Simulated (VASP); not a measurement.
# Rb3Be4Si4O14 (a cell with a defect) in VASP: further runs

Runs on Rb3Be4Si4O14 (a cell with a defect). Level: PBEsol. Tasks: single point.

All numbers are computed with VASP 6.6.1; they aren't measurements. Logs are shortened: lines on timing, memory, paths and dates and some standing lists are left out, and cuts for length are marked.

### Step 1. The cell of the first run

The cell holds a defect, 25 atoms: a = 5.304 Å, b = 8.608 Å, c = 9.194 Å, α = 90.00°, β = 90.00°, γ = 90.00°.

### Step 2. Single point, PBEsol

File INCAR:

```
ALGO = Normal
EDIFF = 1E-6
ENCUT = 520
GGA = PS
ISIF = 2
ISMEAR = -1
LASPH = T
LCHARG = F
LREAL = Auto
LWAVE = F
NBANDS = 86
NELECT = 136.0
NELM = 60
PREC = Accurate
SIGMA = 0.05
```

File KPOINTS:

```
k-points
0
Gamma
  2 1 1
```

File POSCAR:

```
Rb3Be4Si4O14
1.0
    5.3039250000      0.0000000000      0.0000000000
    0.0000000000      8.6078830000      0.0000000000
    0.0000000000      0.0000000000      9.1941650000
Rb Be Si O
3 4 4 14
Direct
    0.4710473847      0.0333066795      0.4101296855
    0.0595219578     -0.0047398414      0.0017293577
    0.5147131605      0.5060593877      0.5537207566
    0.4474987863      0.2534885755      0.7823657722
    0.9958851228      0.6838963773      0.3403136663
   -0.0282620889      0.2849481109      0.2636454751
    0.4608473913      0.7998249976      0.8373462952
    0.9829324510      0.8161937145      0.6553939374
   -0.0098040602      0.2224124096      0.6060039166
    0.5042680656      0.2649896612      0.1193365575
    0.4889586485      0.6529131495      0.1451355289
    0.2119185320      0.7800291895      0.7649634306
    0.0332772428      0.3055803616      0.4527110401
    0.2727414132      0.7211993936      0.2611765179
    0.7121895577      0.1980858708      0.2195740451
    0.6970498263      0.2471455525      0.6683151760
    0.0303925866      0.0267429285      0.5709708277
    0.7614738142      0.8493958387      0.7599602574
    1.0226388948      0.6779483411      0.5284112260
    0.4751198405      0.4646670964      0.0991498412
    0.5067002267      0.2106092752      0.9450450367
    0.2264926446      0.2326355969      0.2163002295
    0.1493799403      0.2243060227      0.7456794608
    0.5459918834      0.7525079047      0.9875937619
    0.7416960081      0.6879856522      0.2549007985
```

Potentials or basis: VASP PAW PBE potentials, release 64 (Rb_sv, Be, Si, O).

On the command line:

```sh
cat potpaw_PBE.64/Rb_sv/POTCAR potpaw_PBE.64/Be/POTCAR potpaw_PBE.64/Si/POTCAR potpaw_PBE.64/O/POTCAR > POTCAR
mpirun -np 1 vasp_std > vasp.out
```

OUTCAR:

```text
EDIFF = 1E-6
   ENCUT = 520
   GGA = PS
   ISIF = 2
   ISMEAR = -1
   LASPH = T
   LREAL = Auto
   NELECT = 136.0
   NELM = 60
   PREC = Accurate

 ion  position               nearest neighbor table
   1  0.471  0.033  0.410-  15 2.59  17 2.77  22 2.79  14 3.19  16 3.23  17 3.32  13 3.32  10 3.34
                             9 3.52  25 3.60   9 3.67   6 3.68   6 3.68  13 3.81   8 3.91   4 3.91
   2  0.060  0.995  0.002-  12 2.97  22 2.98  18 3.00  21 3.06   7 3.11  23 3.11  15 3.23  24 3.32
                            24 3.44  10 3.48   6 3.50  21 3.51  14 3.54   8 3.56   4 3.64   7 3.90
   3  0.515  0.506  0.554-  16 2.65  19 3.01   4 3.05  19 3.08  13 3.22  13 3.38  25 3.38  12 3.45
                            14 3.51   9 3.54   5 3.56  23 3.57   7 3.64   5 3.71   9 3.73  18 3.75
   4  0.447  0.253  0.782-  21 1.57  23 1.64  16 1.69   3 3.05   2 3.64   1 3.91
   5  0.996  0.684  0.340-  25 1.56  14 1.67  19 1.74   3 3.56   3 3.71   1 3.98
   6  0.972  0.285  0.264-  22 1.49  15 1.62  13 1.78   2 3.50   1 3.68   1 3.68   3 4.08
   7  0.461  0.800  0.837-  12 1.49  24 1.51  18 1.80   2 3.11   3 3.64   2 3.90
   8  0.983  0.816  0.655-  18 1.54  12 1.61  19 1.68  17 1.99   2 3.56   3 3.76   1 3.91   1 3.99
                             3 3.99
   9  0.990  0.222  0.606-  23 1.54  13 1.60  16 1.67  17 1.73   1 3.52   3 3.54   1 3.67   3 3.73
                             2 4.15
  10  0.504  0.265  0.119-  15 1.55  21 1.67  20 1.74  22 1.74   1 3.34   2 3.48   2 3.90
  11  0.489  0.653  0.145-  14 1.67  20 1.68  25 1.70  24 1.71   2 3.95   3 3.97   1 4.08   2 4.42

  12  0.212  0.780  0.765-   7 1.49   8 1.61   2 2.97   3 3.45
  13  0.033  0.306  0.453-   9 1.60   6 1.78   3 3.22   1 3.32   3 3.38   1 3.81
  14  0.273  0.721  0.261-   5 1.67  11 1.67   1 3.19   3 3.51   2 3.54
  15  0.712  0.198  0.220-  10 1.55   6 1.62   1 2.59   2 3.23
  16  0.697  0.247  0.668-   9 1.67   4 1.69   3 2.65   1 3.23
  17  0.030  0.027  0.571-   9 1.73   8 1.99   1 2.77   1 3.32
  18  0.761  0.849  0.760-   8 1.54   7 1.80   2 3.00   3 3.75
  19  0.023  0.678  0.528-   8 1.68   5 1.74   3 3.01   3 3.08
  20  0.475  0.465  0.099-  11 1.68  10 1.74
  21  0.507  0.211  0.945-   4 1.57  10 1.67   2 3.06   2 3.51
  22  0.226  0.233  0.216-   6 1.49  10 1.74   1 2.79   2 2.98
  23  0.149  0.224  0.746-   9 1.54   4 1.64   2 3.11   3 3.57
  24  0.546  0.753  0.988-   7 1.51  11 1.71   2 3.32   2 3.44
  25  0.742  0.688  0.255-   5 1.56  11 1.70   3 3.38   1 3.60

  LATTYP: Found a simple orthorhombic cell.
 ALAT       =     5.3039250000
 B/A-ratio  =     1.6229269833
 C/A-ratio  =     1.7334643684

  Lattice vectors:

 A1 = (   5.3039250000,   0.0000000000,   0.0000000000)
 A2 = (   0.0000000000,   8.6078830000,   0.0000000000)
 A3 = (   0.0000000000,   0.0000000000,   9.1941650000)

Analysis of symmetry for initial positions (statically):
=====================================================================
[... 165 lines left out ...]
   IMIX   =      4    mixing-type and parameters
     AMIX     =   0.40;   BMIX     =  1.00
     AMIX_MAG =   1.60;   BMIX_MAG =  1.00
  volume/ion in A,a.u.               =      16.79       113.31
  Fermi-wavevector in a.u.,A,eV,Ry     =   1.124396  2.124800 17.201375  1.264265
  Thomas-Fermi vector in A             =   2.261067
   LORBIT       =      0    0 simple, 1 ext, 2 COOP (PROOUT), +10 PAW based schemes
   GGA     = PS    functional components
   LHFCALC =     F    Hartree Fock is set to
   AEXX    =    0.0000 exact exchange contribution
   IVDW    =     0    specifies the selected vdW correction
   LEPSILON=     F    determine dielectric tensor
   LRPA    =     F    only Hartree local field effects (RPA)
 non-spin polarized calculation
  energy-cutoff  :      520.00
  volume of cell :      419.76
 maximum number of plane-waves:     11332
 NGX is ok and might be reduce to    40

 number of electron     135.9999989 magnetization

 Free energy of the ion-electron system (eV)
  ---------------------------------------------------
  ext. energy  EPLUGINS =         0.00000000
  ---------------------------------------------------
  free energy    TOTEN  =      -172.54721424 eV

  energy without entropy =     -172.54721424  energy(sigma->0) =     -172.54721424

 E-fermi :   1.3496     XC(G=0):  -8.2667

 val. band max:        0.1380632077   @ k =   0.0000   0.0000   0.0000
 cond. band min:       3.1457408895   @ k =   0.0000   0.0000   0.0000
 fundamental gap:      3.0076776818
 Fermi energy:         1.3496374823

 k-point     1 :       0.0000    0.0000    0.0000
  band No.  band energies     occupation
      1     -25.2320      2.00000
      2     -25.0405      2.00000
      3     -24.7076      2.00000
      4     -19.2826      2.00000
      5     -18.3490      2.00000
      6     -18.2520      2.00000
[... 72 lines left out ...]
     79       7.0093      0.00000
     80       7.2760      0.00000

 k-point     2 :       0.5000    0.0000    0.0000
  band No.  band energies     occupation
      1     -25.2301      2.00000
      2     -25.0391      2.00000
      3     -24.7057      2.00000
      4     -19.2305      2.00000
      5     -18.3356      2.00000
      6     -18.2266      2.00000
[... 72 lines left out ...]
     79       7.1512      0.00000
     80       7.2227      0.00000
 [bands above 80 left out]

------------------------ aborting loop because EDIFF is reached ----------------------------------------

  FORCE on cell =-STRESS in cart. coord.  units (eV):
  Direction    XX          YY          ZZ          XY          YZ          ZX
  --------------------------------------------------------------------------------------
  -------------------------------------------------------------------------------------
  Total       -7.3258918    -12.2720759    -12.2072457     -1.1218423      0.5224935      6.3335729
  in kB      -27.9617956    -46.8406155    -46.5931687     -4.2818986      1.9942770     24.1742679
  external PRESSURE =     -40.4651933 kB  Pullay stress =       0.0000000 kB

 VOLUME and BASIS-vectors are now :
 -----------------------------------------------------------------------------
  energy-cutoff  :      520.00
  volume of cell :      419.76
      direct lattice vectors                 reciprocal lattice vectors
     5.303925000  0.000000000  0.000000000     0.188539619  0.000000000  0.000000000
     0.000000000  8.607883000  0.000000000     0.000000000  0.116172583  0.000000000
     0.000000000  0.000000000  9.194165000     0.000000000  0.000000000  0.108764635

 POSITION                                       TOTAL-FORCE (eV/Angst)
 -----------------------------------------------------------------------------------
      2.49840      0.28670      3.77080        -0.072026     -0.651042      0.720552
      0.31570      8.56708      0.01590        -0.520055     -0.083637     -0.205720
      2.73000      4.35610      5.09100        -0.219962      0.707909     -0.568977
      2.37350      2.18200      7.19320         0.557580     -1.984142      0.006753
      5.28210      5.88690      3.12890         0.506947      0.776411      0.027109
      5.15403      2.45280      2.42400         0.430355     -1.774033      2.537367
[... 17 lines left out ...]
      2.89590      6.47750      9.08010        -1.391312     -0.870166      2.502486
      3.93390      5.92210      2.34360         0.510878     -0.911616     -0.126410
 -----------------------------------------------------------------------------------
    total drift:                               -0.003291      0.007634     -0.003898

  FREE ENERGIE OF THE ION-ELECTRON SYSTEM (eV)
  ---------------------------------------------------
  free  energy   TOTEN  =      -172.5472142358 eV

  energy  without entropy=     -172.5472142358  energy(sigma->0) =     -172.54721424
```

stdout:

```text
POSCAR found type information on POSCAR RbBeSiO
 POSCAR found :  4 types and      25 ions
 scaLAPACK will be used
 -----------------------------------------------------------------------------
|                                                                             |
|                                                                             |
|     You enforced a specific xc type in the INCAR file but a different       |
|     I HOPE YOU KNOW WHAT YOU ARE DOING!                                     |
|                                                                             |
 -----------------------------------------------------------------------------

 LDA part: xc-table for (Slater+PW92), standard interpolation
 POSCAR, INCAR and KPOINTS ok, starting setup
 FFT: planning ... GRIDC
 FFT: planning ... GRID_SOFT
 FFT: planning ... GRID
 WAVECAR not read
 entering main loop
 the old and the new charge density differ
 old charge density:   135.00000 new  136.00000
    0.330E+01
```

It took 6.4 min on 1 thread of AMD EPYC 7R13 (Zen 3), shared host; peak memory 0.4 GiB.

What came out:

```
Free energy   : -172.5472 eV
Largest force : 6.755 eV/Å
```

Forces in eV/Å, atoms in the order of the input:
```
Rb  -0.072 -0.651  0.721
Rb  -0.520 -0.084 -0.206
Rb  -0.220  0.708 -0.569
Be   0.558 -1.984  0.007
Be   0.507  0.776  0.027
Be   0.430 -1.774  2.537
Be   2.256 -0.257 -0.552
Si   2.369  2.017 -2.480
Si  -3.868 -3.717 -1.186
Si  -5.219  3.229 -2.822
Si   1.793  1.061  0.425
O    1.696  0.322  0.357
O   -0.426  1.108 -1.366
O   -1.304 -1.030 -0.731
O    3.275  0.625  0.891
O   -1.791  0.602  0.229
O   -0.636 -2.549 -0.209
O   -4.313 -0.468  0.689
O   -1.274  1.538 -1.067
O    0.588 -0.147  0.859
O    0.064  0.142  1.796
O    2.004 -0.105 -2.561
O    4.984  2.419  2.836
O   -1.391 -0.870  2.502
O    0.511 -0.912 -0.126
```

Caveat: the k points lie up to 0.73 Å⁻¹ apart; the cell carries a net charge on a neutralising background, which shifts energy and pressure; the cell is charged against a uniform background, so pressure and absolute levels hang on convention; the atoms stand as in a frame of molecular dynamics; the PAW data sets were made with another functional, which shifts forces and pressure a little.

[end of part 1 of 3]
